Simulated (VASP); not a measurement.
Crystal: RhN.

```xyz
2
Lattice="2.6664 0.0000 0.0000 0.0000 2.6664 0.0000 0.0000 0.0000 2.6664" Properties=species:S:1:pos:R:3 pbc="T T T"
Rh    0.0000    0.0000    0.0000
N     1.3332    1.3332    1.3332
```

Base run:

| Quantity | Value |
| --- | --- |
| Program | VASP 6.6.1 |
| Functional | LDA |
| Potentials or basis | VASP PAW LDA potentials, release 64 (Rh_pv, N) |
| Cutoff | 600 eV |
| k mesh | 7 × 7 × 7 |
| Occupations | gaussian, width 0.05 eV |
| Spin | collinear spin, ferromagnetic start |
| Starting moments | [2.52, 1.47] μB |
| Fixed moment | 4 μB |
| Hubbard terms | Rh d U = 8.0 eV |

Its results: pressure 31.7 GPa; net moment 4.00 μB per cell; site moments Rh +2.81; N +0.96 μB.

**Question.** The run is repeated on the same cell with these changes: fixed moment from 4 μB to none; moments at the start from [2.52, 1.47] to [4.0, 0.0]. What comes out?

**Answer.** Pressure 18.5 GPa; net moment 2.00 μB per cell; site moments Rh +2.18; N -0.11 μB.

Caveats: the cell stands under pressure; the total moment is fixed, so each spin has its own Fermi level and the state may be an excited one (at least some runs).

Two timed runs behind this (LDA+U single point; inputs of 2 atoms) needed 15 s of wall time each, on one MPI rank of Intel Xeon (Emerald Rapids). Launch command: `mpirun -np 1 vasp_std > vasp.out`. The hosts were shared, so the times are rough.
